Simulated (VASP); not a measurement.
# Mg5SnN2 (P3m1) in VASP: single point with PBE

Aim: the single point of Mg5SnN2 with PBE.

Everything below comes from runs of VASP 6.6.1. Logs are shortened: lines on timing, memory, paths and dates and some standing lists are left out, and cuts for length are marked.

## Step 1: The cell of the first run

It takes space group P3m1 (No. 156, trigonal). The conventional cell has a = 3.434 Å, b = 3.434 Å, c = 13.958 Å, α = 90.00°, β = 90.00°, γ = 120.00°. Within 2.9 Å of Mg (site symmetry 3m) lie 1 N at 2.13 Å and 3 Mg at 2.90 Å. Within 4.3 Å of Mg (site symmetry 3m) lie 9 Mg at 3.29 to 3.43 Å and 3 Sn at 3.31 Å and 1 N at 3.65 Å. Mg (site symmetry 3m) has 3 N at 1.98 Å within 2.6 Å. Mg (site symmetry 3m) has 3 N at 2.24 Å and 3 Mg at 2.82 Å within 3.0 Å. Mg (site symmetry 3m) has 4 N at 2.17 to 2.21 Å and 6 Mg at 2.82 to 2.95 Å within 3.0 Å. Sn (site symmetry 3m) has 6 Mg at 3.10 to 3.31 Å and 6 Sn at 3.43 Å within 4.1 Å. Within 2.6 Å of N (site symmetry 3m) lie 5 Mg at 1.98 to 2.17 Å. N (site symmetry 3m) has 6 Mg at 2.21 to 2.24 Å within 2.9 Å.

## Step 2: Single point, PBE (atoms taken out)

Contents of INCAR:

```
SYSTEM = Mg5SnN2
  ALGO = Normal
  EDIFF = 1E-6
  ENCUT = 600
  GGA = PE
  GGA_COMPAT = .False.
  ISIF = 2
  ISMEAR = 0
  LASPH = .True.
  LCHARG = .True.
  LELF = .True.
  LREAL = .False.
  LVHAR = .True.
  LWAVE = .False.
  NBANDS = 27
  NELM = 120
  PREC = Accurate
  SIGMA = 0.1
```

Contents of KPOINTS:

```
k-points
0
Gamma
  6 6 2
  0 0 0
```

Contents of POSCAR:

```
Mg5SnN2
1.0
    3.4342339788      0.0000000000      0.0000000000
   -1.7171169894      2.9741338682      0.0000000000
    0.0000000000      0.0000000000     13.9575609492
Mg Sn N
5 1 2
Direct
    0.3333333333      0.6666666667      0.2089197224
    0.6666666667      0.3333333333      0.8488217308
    0.0000000000      0.0000000000      0.3603472000
    0.0000000000      0.0000000000      0.6610978873
    0.3333333333      0.6666666667      0.5171905757
    0.0000000000      0.0000000000      0.0384196095
    0.3333333333      0.6666666667      0.3614497360
    0.6666666667      0.3333333333      0.5870835385
```

Potentials or basis: VASP PAW PBE potentials, release 64 (Mg, Sn_d, N).

On the command line:

```bash
$ cat potpaw_PBE.64/Mg/POTCAR potpaw_PBE.64/Sn_d/POTCAR potpaw_PBE.64/N/POTCAR > POTCAR
$ mpirun -np 1 vasp_std > vasp.out
```

OUTCAR:

```text
SYSTEM = Mg5SnN2
   EDIFF = 1E-6
   ENCUT = 600
   GGA = PE
   ISIF = 2
   ISMEAR = 0
   LASPH = .True.
   LREAL = .False.
   NELM = 120
   PREC = Accurate

 ion  position               nearest neighbor table
   1  0.333  0.667  0.209-   7 2.13   3 2.90   3 2.90   3 2.90   6 3.10   6 3.10   6 3.10
   2  0.667  0.333  0.849-   4 3.29   4 3.29   4 3.29   6 3.31   6 3.31   6 3.31
   3  0.000  0.000  0.360-   7 1.98   7 1.98   7 1.98   1 2.90   1 2.90   1 2.90   5 2.95   5 2.95
                             5 2.95
   4  0.000  0.000  0.661-   8 2.24   8 2.24   8 2.24   5 2.82   5 2.82   5 2.82   2 3.29   2 3.29
                             2 3.29
   5  0.333  0.667  0.517-   7 2.17   8 2.21   8 2.21   8 2.21   4 2.82   4 2.82   4 2.82   3 2.95
                             3 2.95   3 2.95
   6  0.000  0.000  0.038-   1 3.10   1 3.10   1 3.10   2 3.31   2 3.31   2 3.31
   7  0.333  0.667  0.361-   3 1.98   3 1.98   3 1.98   1 2.13   5 2.17
   8  0.667  0.333  0.587-   5 2.21   5 2.21   5 2.21   4 2.24   4 2.24   4 2.24

  LATTYP: Found a hexagonal cell.
 ALAT       =     3.4342339788
 C/A-ratio  =     4.0642428662

  Lattice vectors:

 A1 = (   3.4342339788,   0.0000000000,   0.0000000000)
 A2 = (  -1.7171169894,   2.9741338682,   0.0000000000)
 A3 = (   0.0000000000,   0.0000000000,  13.9575609492)

Analysis of symmetry for initial positions (statically):
=====================================================================
 Subroutine PRICEL returns:
 Original cell was already a primitive cell.

 Routine SETGRP: Setting up the symmetry group for a
 hexagonal supercell.

 Subroutine GETGRP returns: Found  6 space group operations
 (whereof  6 operations were pure point group operations)
 out of a pool of 24 trial point group operations.

The static configuration has the point symmetry C_3v.

Analysis of symmetry for dynamics (positions and initial velocities):
=====================================================================
 Subroutine PRICEL returns:
 Original cell was already a primitive cell.

 Routine SETGRP: Setting up the symmetry group for a
 hexagonal supercell.

 Subroutine GETGRP returns: Found  6 space group operations
 (whereof  6 operations were pure point group operations)
 out of a pool of 24 trial point group operations.

The dynamic configuration has the point symmetry C_3v.

 Subroutine INISYM returns: Found  6 space group operations
 (whereof  6 operations are pure point group operations),
 and found     1 'primitive' translations

----------------------------------------------------------------------------------------

                                     Primitive cell

  volume of cell :     142.5607

  direct lattice vectors                    reciprocal lattice vectors
     3.434233979  0.000000000  0.000000000     0.291185751  0.168116172  0.000000000
    -1.717116989  2.974133868  0.000000000     0.000000000  0.336232343  0.000000000
     0.000000000  0.000000000 13.957560949     0.000000000  0.000000000  0.071645756

  length of vectors
     3.434233979  3.434233979 13.957560949     0.336232343  0.336232343  0.071645756

  position of ions in fractional coordinates (direct lattice)
     0.333333333  0.666666667  0.208919722
     0.666666667  0.333333333  0.848821731
     0.000000000  0.000000000  0.360347200
     0.000000000  0.000000000  0.661097887
     0.333333333  0.666666667  0.517190576
     0.000000000  0.000000000  0.038419609
     0.333333333  0.666666667  0.361449736
     0.666666667  0.333333333  0.587083538

  ion indices of the primitive-cell ions
   primitive index   ion index
                 1           1
                 2           2
                 3           3
                 4           4
                 5           5
                 6           6
                 7           7
                 8           8

----------------------------------------------------------------------------------------

 KPOINTS: k-points

Automatic generation of k-mesh.
 Grid dimensions read from file:
 generate k-points for:    6    6    2

 Generating k-lattice:

  Cartesian coordinates                     Fractional coordinates (reciprocal lattice)
     0.048530958  0.028019362  0.000000000     0.166666667  0.000000000  0.000000000
     0.000000000  0.056038724  0.000000000     0.000000000  0.166666667  0.000000000
     0.000000000  0.000000000  0.035822878     0.000000000  0.000000000  0.500000000

  Length of vectors
     0.056038724  0.056038724  0.035822878

  Shift w.r.t. Gamma in fractional coordinates (k-lattice)
     0.000000000  0.000000000  0.000000000

 Subroutine IBZKPT returns following result:
 ===========================================

 Found     14 irreducible k-points:

 Following reciprocal coordinates:
            Coordinates               Weight
  0.000000  0.000000  0.000000      1.000000
  0.166667  0.000000  0.000000      6.000000
  0.333333  0.000000  0.000000      6.000000
  0.500000  0.000000  0.000000      3.000000
  0.166667  0.166667  0.000000      6.000000
  0.333333  0.166667  0.000000     12.000000
  0.333333  0.333333  0.000000      2.000000
  0.000000  0.000000  0.500000      1.000000
  0.166667  0.000000  0.500000      6.000000
  0.333333  0.000000  0.500000      6.000000
  0.500000  0.000000  0.500000      3.000000
  0.166667  0.166667  0.500000      6.000000
  0.333333  0.166667  0.500000     12.000000
  0.333333  0.333333  0.500000      2.000000
   k-points           NKPTS =     14   k-points in BZ     NKDIM =     14   number of bands    NBANDS=     27
   number of dos      NEDOS =    301   number of ions     NIONS =      8
   total plane-waves  NPLWV =  87808
   dimension x,y,z NGX =    28 NGY =   28 NGZ =  112
   dimension x,y,z NGXF=    56 NGYF=   56 NGZF=  224
   ions per type =               5   1   2
   NGX,Y,Z   is equivalent  to a cutoff of  13.55, 13.55, 13.34 a.u.
   NGXF,Y,Z  is equivalent  to a cutoff of  27.11, 27.11, 26.68 a.u.
 SYSTEM =  Mg5SnN2
   PREC   = accura    normal or accurate (medium, high low for compatibility)
   ISTART =      0    job   : 0-new  1-cont  2-samecut
   ICHARG =      2    charge: 1-file 2-atom 10-const
   ISPIN  =      1    spin polarized calculation?
   LNONCOLLINEAR =      F non collinear calculations
   LSORBIT =      F    spin-orbit coupling
   LASPH  =      T    aspherical Exc in radial PAW
   ENCUT  =  600.0 eV  44.10 Ry    6.64 a.u.   6.86  6.86 27.88*2*pi/ulx,y,z
   NELM   =    120;   NELMIN=  2; NELMDL= -5     # of ELM steps
   EDIFF  = 0.1E-05   stopping-criterion for ELM
   LREAL  =      F    real-space projection
   EDIFFG = 0.1E-04   stopping-criterion for IOM
   NSW    =      0    number of steps for IOM
   IBRION =     -1    ionic relax: 0-MD 1-quasi-New 2-CG
   NFREE  =      0    steps in history (QN), initial steepest desc. (CG)
   ISIF   =      2    stress and relaxation
   ISYM   =      2    0-nonsym 1-usesym 2-fastsym
   POTIM  = 0.5000    time-step for ionic-motion
   TEBEG  =    0.0;   TEEND  =   0.0 temperature during run
   PSTRESS=    0.0 pullay stress
   NELECT =      34.0000    total number of electrons
   NUPDOWN=      -1.0000    fix difference up-down
   EMIN   =  10.00;   EMAX   =-10.00  energy-range for DOS
   EFERMI =   0.00;   METHOD = LEGACY
   ISMEAR =     0;   SIGMA  =   0.10  broadening in eV -4-tet -1-fermi 0-gaus
   EFERMI_NEDOS =   21; number of points for ismear=-14 and -15
   IALGO  =     38    algorithm
   IMIX   =      4    mixing-type and parameters
     AMIX     =   0.40;   BMIX     =  1.00
     AMIX_MAG =   1.60;   BMIX_MAG =  1.00
  volume/ion in A,a.u.               =      17.82       120.26
  Fermi-wavevector in a.u.,A,eV,Ry     =   1.015238  1.918521 14.023634  1.030708
  Thomas-Fermi vector in A             =   2.148512
   LORBIT       =      0    0 simple, 1 ext, 2 COOP (PROOUT), +10 PAW based schemes
   GGA     = PE    functional components
   LHFCALC =     F    Hartree Fock is set to
   AEXX    =    0.0000 exact exchange contribution
   IVDW    =     0    specifies the selected vdW correction
   LEPSILON=     F    determine dielectric tensor
   LRPA    =     F    only Hartree local field effects (RPA)
 non-spin polarized calculation
 Gauss-broadening in eV      SIGMA  =   0.10
  energy-cutoff  :      600.00
  volume of cell :      142.56
 maximum number of plane-waves:      4800
 NGX is ok and might be reduce to    28

 number of electron      34.0000000 magnetization

 Free energy of the ion-electron system (eV)
  ---------------------------------------------------
  ext. energy  EPLUGINS =         0.00000000
  ---------------------------------------------------
  free energy    TOTEN  =       -30.82543253 eV

  energy without entropy =      -30.79755710  energy(sigma->0) =      -30.81149482

 E-fermi :   4.3358     XC(G=0):  -9.3229

 val. band max:        4.3293188969   @ k =   0.1667   0.1667   0.5000
 cond. band min:       4.3375688557   @ k =   0.1667   0.1667   0.0000
 fundamental gap:      0.0082499588
 Fermi energy:         4.3357668192

 k-point     1 :       0.0000    0.0000    0.0000
  band No.  band energies     occupation
      1     -17.3440      2.00000
      2     -17.3440      2.00000
      3     -17.2855      2.00000
      4     -17.2297      2.00000
      5     -17.2297      2.00000
      6      -9.9544      2.00000
[... 19 lines left out ...]
     26      12.8553      0.00000
     27      13.4797      0.00000

 k-point     2 :       0.1667    0.0000    0.0000
  band No.  band energies     occupation
      1     -17.3502      2.00000
      2     -17.3145      2.00000
      3     -17.2659      2.00000
      4     -17.2453      2.00000
      5     -17.2333      2.00000
      6      -9.7628      2.00000
[... 19 lines left out ...]
     26      11.3558      0.00000
     27      11.7709      0.00000

 k-point     3 :       0.3333    0.0000    0.0000
  band No.  band energies     occupation
      1     -17.3679      2.00000
      2     -17.2761      2.00000
      3     -17.2560      2.00000
      4     -17.2392      2.00000
      5     -17.2219      2.00000
      6      -9.3301      2.00000
[... 19 lines left out ...]
     26      10.5034      0.00000
     27      10.8341      0.00000

 k-point     4 :       0.5000    0.0000    0.0000
  band No.  band energies     occupation
      1     -17.3777      2.00000
      2     -17.2913      2.00000
      3     -17.2458      2.00000
      4     -17.2228      2.00000
      5     -17.1995      2.00000
      6      -9.0777      2.00000
[... 19 lines left out ...]
     26       9.8975      0.00000
     27      10.0612      0.00000

 k-point     5 :       0.1667    0.1667    0.0000
  band No.  band energies     occupation
      1     -17.3461      2.00000
      2     -17.2921      2.00000
      3     -17.2654      2.00000
      4     -17.2420      2.00000
      5     -17.2278      2.00000
      6      -9.4477      2.00000
[... 19 lines left out ...]
     26      10.3246      0.00000
     27      10.8042      0.00000

 k-point     6 :       0.3333    0.1667    0.0000
  band No.  band energies     occupation
      1     -17.3457      2.00000
      2     -17.2832      2.00000
      3     -17.2581      2.00000
      4     -17.2479      2.00000
      5     -17.2031      2.00000
      6      -9.0893      2.00000
[... 144 lines left out ...]
      1     -17.3777      2.00000
      2     -17.2913      2.00000
      3     -17.2458      2.00000
      4     -17.2229      2.00000
      5     -17.1995      2.00000
      6      -9.0777      2.00000
[... 19 lines left out ...]
     26       9.7671      0.00000
     27      10.4732      0.00000

 k-point    12 :       0.1667    0.1667    0.5000
  band No.  band energies     occupation
      1     -17.3461      2.00000
      2     -17.2921      2.00000
      3     -17.2654      2.00000
      4     -17.2420      2.00000
      5     -17.2278      2.00000
      6      -9.4477      2.00000
[... 19 lines left out ...]
     26      10.3378      0.00000
     27      10.7140      0.00000

 k-point    13 :       0.3333    0.1667    0.5000
  band No.  band energies     occupation
      1     -17.3457      2.00000
      2     -17.2832      2.00000
      3     -17.2581      2.00000
      4     -17.2479      2.00000
      5     -17.2031      2.00000
      6      -9.0893      2.00000
[... 19 lines left out ...]
     26       9.3837      0.00000
     27      10.0297      0.00000

 k-point    14 :       0.3333    0.3333    0.5000
  band No.  band energies     occupation
      1     -17.2904      2.00000
      2     -17.2881      2.00000
      3     -17.2711      2.00000
      4     -17.2702      2.00000
      5     -17.2072      2.00000
      6      -8.9682      2.00000
[... 19 lines left out ...]
     26       8.7979      0.00000
     27       9.8704      0.00000

------------------------ aborting loop because EDIFF is reached ----------------------------------------

  FORCE on cell =-STRESS in cart. coord.  units (eV):
  Direction    XX          YY          ZZ          XY          YZ          ZX
  --------------------------------------------------------------------------------------
  -------------------------------------------------------------------------------------
  Total       -0.1365973     -0.1365973     -0.1584794      0.0000000     -0.0000000      0.0000000
  in kB       -1.5351571     -1.5351571     -1.7810807      0.0000000     -0.0000000      0.0000000
  external PRESSURE =      -1.6171316 kB  Pullay stress =       0.0000000 kB

 VOLUME and BASIS-vectors are now :
 -----------------------------------------------------------------------------
  energy-cutoff  :      600.00
  volume of cell :      142.56
      direct lattice vectors                 reciprocal lattice vectors
     3.434233979  0.000000000  0.000000000     0.291185751  0.168116172  0.000000000
    -1.717116989  2.974133868  0.000000000     0.000000000  0.336232343  0.000000000
     0.000000000  0.000000000 13.957560949     0.000000000  0.000000000  0.071645756

 POSITION                                       TOTAL-FORCE (eV/Angst)
 -----------------------------------------------------------------------------------
     -0.00000      1.98276      2.91601         0.000000      0.000000      0.005285
      1.71712      0.99138     11.84748         0.000000      0.000000     -0.001602
      0.00000      0.00000      5.02957         0.000000      0.000000     -0.009761
      0.00000      0.00000      9.22731         0.000000      0.000000     -0.011245
     -0.00000      1.98276      7.21872         0.000000      0.000000     -0.009780
      0.00000      0.00000      0.53624         0.000000      0.000000      0.010127
     -0.00000      1.98276      5.04496        -0.000000      0.000000      0.015555
      1.71712      0.99138      8.19425        -0.000000     -0.000000      0.001421
 -----------------------------------------------------------------------------------
    total drift:                               -0.000000      0.000000     -0.001235

  FREE ENERGIE OF THE ION-ELECTRON SYSTEM (eV)
  ---------------------------------------------------
  free  energy   TOTEN  =       -30.8254325281 eV

  energy  without entropy=      -30.7975571021  energy(sigma->0) =      -30.81149482
```

Run time: 89 s. Hardware: 1 thread of Intel Xeon (Emerald Rapids), shared host; peak memory 0.32 GiB.

What came out:

```yaml
Free_energy: -30.8254 eV
Pressure: -0.2 GPa
Largest_force: 0.016 eV/Å
Band_gap_on_the_k_mesh: zero (bands 17 and 18 overlap by 0.41 eV)
```

Forces in eV/Å, atoms in the order of the input:
```
Mg   0.000  0.000  0.005
Mg   0.000  0.000 -0.002
Mg   0.000  0.000 -0.010
Mg   0.000  0.000 -0.011
Mg   0.000  0.000 -0.010
Sn   0.000  0.000  0.010
N    0.000  0.000  0.016
N    0.000  0.000  0.001
```

Caveat: the cell differs from its parent crystal (atoms taken out); spin-orbit coupling is left out, which moves the levels of the heavy elements.
